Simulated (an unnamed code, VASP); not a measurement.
# TiTl2Te3 in VASP and in the unnamed code

Contents of INCAR:

```
PREC = Accurate
ENCUT = 520
EDIFF = 1E-6
ISMEAR = 0
SIGMA = 0.2
LREAL = F
LASPH = T
NELM = 80
ALGO = Fast
ISIF = 2
LWAVE = F
LCHARG = T
GGA = PE
LELF = T
LVHAR = T
NBANDS = 68
```

The input KPOINTS:

```
Automatic mesh
0
Gamma
  4 3 3
```

POSCAR

```
TiTl2Te3
1.0
    0.0000000000      0.0000000000      6.8321729922
    8.1347239346      0.0000000000      0.0000000000
   -4.0673619673      7.0448775802      0.0000000000
Ti Tl Te
2 4 6
Direct
    0.0000000000      0.0000000000      1.0000000000
    0.5000000000      0.0000000000      1.0000000000
    0.0000000000      0.3333333333      0.6666666667
    0.5000000000      0.3333333333      0.6666666667
    0.5000000000      0.6666666667      0.3333333333
    0.0000000000      0.6666666667      0.3333333333
    0.2500000000      0.7245532241      0.7245532241
    0.7500000000      0.2754467759      0.2754467759
    0.7500000000      0.7245532241      1.0000000000
    0.2500000000      0.0000000000      0.2754467759
    0.2500000000      0.2754467759      1.0000000000
    0.7500000000      1.0000000000      0.7245532241
```

Input for the unnamed code:

```yaml
crystal:
  lattice:
    - [0.0, 0.0, 6.8321729922]
    - [8.1347239346, 0.0, 0.0]
    - [-4.0673619673, 7.0448775802, 0.0]
  atoms:
    - { symbol: Ti, position: [0.0, 0.0, 1.0] }
    - { symbol: Ti, position: [0.5, 0.0, 1.0] }
    - { symbol: Tl, position: [0.0, 0.3333333333, 0.6666666667] }
    - { symbol: Tl, position: [0.5, 0.3333333333, 0.6666666667] }
    - { symbol: Tl, position: [0.5, 0.6666666667, 0.3333333333] }
    - { symbol: Tl, position: [0.0, 0.6666666667, 0.3333333333] }
    - { symbol: Te, position: [0.25, 0.7245532241, 0.7245532241] }
    - { symbol: Te, position: [0.75, 0.2754467759, 0.2754467759] }
    - { symbol: Te, position: [0.75, 0.7245532241, 1.0] }
    - { symbol: Te, position: [0.25, 0.0, 0.2754467759] }
    - { symbol: Te, position: [0.25, 0.2754467759, 1.0] }
    - { symbol: Te, position: [0.75, 1.0, 0.7245532241] }
basis:
  ecutwfc: 420
kpoints:
  mp_grid: { grid: [4, 3, 3] }
hamiltonian:
  xc: pbe
scf:
  occupations: { method: gaussian, width: 0.2 }
  lower_state_search: "off"
output:
  forces: true
  stress: true
  eigenvalues: true
```

Alike in both runs: task single point; functional PBE; k mesh 4 × 3 × 3; occupations gaussian, width 0.2 eV; no spin polarisation.

```csv
,VASP,unnamed code
version,VASP 6.6.1,unnamed code
potentials or method,"VASP PAW PBE potentials, release 64 (Ti_sv, Tl_d, Te)","scalar-relativistic, plane waves, PAW"
plane-wave cutoff (eV),520,420
valence electrons in the cell,112,172
```

```tsv
	VASP	unnamed code	unnamed code less VASP
gap on the k mesh at the Fermi level (eV)	none	none	-
pressure (GPa)	-0.1	-0.1	+0.03
traceless stress, the component that is largest in VASP (GPa)	0.15	0.15	+0.002
rms of the force components (eV/Å)	0.013	0.010	-0.0023
```

Atom by atom the forces differ by 0.002 eV/Å (rms over components). A gap of «none» marks a metal or a gap that the smearing closes. The functional is the same, so the differences come from potentials, cutoffs and numerics. VASP's potentials hold 112 valence electrons a cell and the unnamed code's 172, so a difference there can come from the potentials and not from the codes.

Neither program's run includes spin-orbit coupling.

Time and hardware:

|  | VASP | unnamed code |
| --- | --- | --- |
| wall time | not given | 21 s |
| run on | 1 core | 1 thread |
| processor | virtual AMD Turin | Arm Neoverse V2 |
| launch command | `mpirun -np 1 vasp_std > vasp.out` | `dft run input.yaml --threads 1 --pin off --max-ram 2560MiB --backend cpu --events-out ev --progress --plain --runs-dir out` |

Each time is that of a single run on a host shared with other jobs, which can slow it. A run may also have computed things that aren't shown. The unnamed code was a development build.
